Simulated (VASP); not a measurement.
# WS2: single point with PBE+D3(BJ)

WS2:

```xyz
6
Lattice="3.0718 0.0000 0.0000 -1.5359 2.6602 0.0000 0.0000 0.0000 11.2711" Properties=species:S:1:pos:R:3 pbc="T T T"
W     0.0000    1.7735    8.4533
W     1.5359    0.8867    2.8178
S     0.0000    1.7735    1.2357
S     1.5359    0.8867    6.8712
S     0.0000    1.7735    4.3999
S     1.5359    0.8867   10.0354
```

```json
{
  "Program": "VASP 6.6.1",
  "Task": "single point",
  "Functional": "PBE",
  "Dispersion": "D3(BJ)",
  "Potentials or basis": "VASP PAW PBE potentials, release 64 (W_sv, S)",
  "Cutoff": "520 eV",
  "k mesh": "12 × 12 × 4",
  "Occupations": "gaussian, width 0.02 eV",
  "Spin": "no spin polarisation"
}
```

```yaml
Pressure: 11.7 GPa
Largest_force: 0.008 eV/Å
Band_gap_on_the_k_mesh: 0.39 eV (least direct gap 1.73 eV)
Dispersion_energy_per_atom: -0.499 eV
```

Forces in eV/Å, atoms in the order of the input:
```
W    0.000  0.000  0.000
W    0.000  0.000  0.000
S    0.000  0.000 -0.008
S    0.000  0.000 -0.008
S    0.000  0.000  0.008
S    0.000  0.000  0.008
```

Levels at points of the mesh, in eV from the valence-band top:
```tsv
k point	band 23	band 24	band 25	band 26	band 27	band 28	band 29	band 30
(0.00, 0.00, 0.00)	-2.32	-1.92	-0.97	0.00	1.93	1.93	2.14	2.14
(0.50, 0.00, 0.00)	-2.43	-2.32	-1.87	-1.77	2.27	2.36	2.47	2.88
(0.00, 0.00, 0.50)	-2.41	-2.41	-0.26	-0.26	2.04	2.04	2.04	2.04
(0.50, 0.00, 0.50)	-2.10	-2.10	-2.03	-2.03	2.39	2.40	2.73	2.73
```

It took 70 s on 1 thread of Intel(R) Xeon(R) 6975P-C (Granite Rapids), with other jobs on the host, peak memory 0.3 GiB.

Caveat: the cell stands under pressure; spin-orbit coupling is left out, which moves the levels of the heavy elements. A k mesh can miss the band edges.
